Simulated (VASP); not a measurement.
Crystal: SrCl2.

```
CELL_PARAMETERS angstrom
0.00000 3.51921 3.51921
3.51921 0.00000 3.51921
3.51921 3.51921 0.00000
ATOMIC_POSITIONS crystal
Sr 0.00000 0.00000 0.00000
Cl 0.25000 0.25000 0.25000
Cl 0.75000 0.75000 0.75000
```

| Quantity | Value |
| --- | --- |
| Program | VASP 6.6.1 |
| Task | relaxation of cell and atoms |
| Functional | LDA |
| Potentials or basis | VASP PAW LDA potentials, release 64 (Sr_sv, Cl) |
| Cutoff | 500 eV |
| k mesh | 6 × 6 × 6 |
| Occupations | gaussian, width 0.02 eV |
| Spin | no spin polarisation |

At the start: pressure -3.5 GPa; volume 29.06 Å³/atom.

**Question.** Where does the relaxation end?

**Answer.** Over 3 steps the energy falls by 32.9 meV/atom and the volume is 26.32 Å³/atom (-9.4 %); space group Fm-3m (No. 225, to 0.1 Å) before and after.

The path:
```tsv
step	energy change (eV)	largest force (eV/Å)	pressure (GPa)	volume (Å³)
1	0.0000	0.0000	-3.52	87.17
2	-0.0985	0.0000	-0.23	79.37
3	-0.0988	0.0000	-0.01	78.97
```

Final structure:
```cif
data_structure
_symmetry_space_group_name_H-M 'P 1'
_symmetry_Int_Tables_number 1
_cell_length_a 4.8156
_cell_length_b 4.8156
_cell_length_c 4.8156
_cell_angle_alpha 60.000
_cell_angle_beta 60.000
_cell_angle_gamma 60.000
_cell_volume 78.97
loop_
_atom_site_label
_atom_site_type_symbol
_atom_site_fract_x
_atom_site_fract_y
_atom_site_fract_z
_atom_site_occupancy
Sr1 Sr 0.00000 0.00000 0.00000 1
Cl1 Cl 0.25000 0.25000 0.25000 1
Cl2 Cl 0.75000 0.75000 0.75000 1
```

Cost: the LDA cell relaxation behind this (3 atoms in its input) took 39 s (wall time) on one MPI rank of Intel Xeon (Emerald Rapids). The command was `mpirun -np 1 vasp_std > vasp.out`. The host was shared with other jobs, which can slow a run.
